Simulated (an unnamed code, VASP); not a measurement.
Sr3BiB: VASP beside the unnamed code

```
CELL_PARAMETERS angstrom
5.51961 0.00000 0.00000
0.00000 5.51961 0.00000
0.00000 0.00000 5.51961
ATOMIC_POSITIONS crystal
Sr 0.50000 0.00000 0.00000
Sr 0.00000 0.50000 0.00000
Sr 0.00000 0.00000 0.50000
B 0.00000 0.00000 0.00000
Bi 0.50000 0.50000 0.50000
```

Alike in both runs: task relaxation of cell and atoms; functional PBE; k mesh 8 × 8 × 8; occupations gaussian, width 0.1 eV; no spin polarisation.

|  | VASP | unnamed code |
| --- | --- | --- |
| version | VASP 6.6.1 | unnamed code |
| potentials or method | VASP PAW PBE potentials, release 64 (Sr_sv, B, Bi_d) | scalar-relativistic, plane waves, PAW |
| plane-wave cutoff (eV) | 600 | 420 |
| valence electrons in the cell | 48 | 48 |

```tsv
	VASP	unnamed code	unnamed code less VASP
gap on the k mesh at the Fermi level, each at its own relaxed structure (eV)	none	none	-
relaxed volume (Å³/atom)	33.71	33.63	-0.082
relaxed length of the cell vector where the two differ most in proportion (Å)	5.524	5.520	-0.0045
```

A gap of «none» marks a metal or a gap that the smearing closes.

Spin-orbit coupling is off throughout.

Cost of the runs:

|  | VASP | unnamed code |
| --- | --- | --- |
| wall time | not given | 18 s |
| run on | 1 core | 1 thread |
| processor | Intel Xeon Platinum 8375C (Ice Lake) | Intel Xeon Platinum 8488C (Sapphire Rapids) |
| launch command | `mpirun -np 1 vasp_std > vasp.out` | `dft run input.yaml --threads 1 --pin off --max-ram 2048MiB --backend cpu --events-out ev --progress --plain --runs-dir out` |

Each time is that of a single run on a host shared with other jobs, which can slow it. The unnamed code's time covers its whole relaxation, of 2 steps. The unnamed code was a development build.
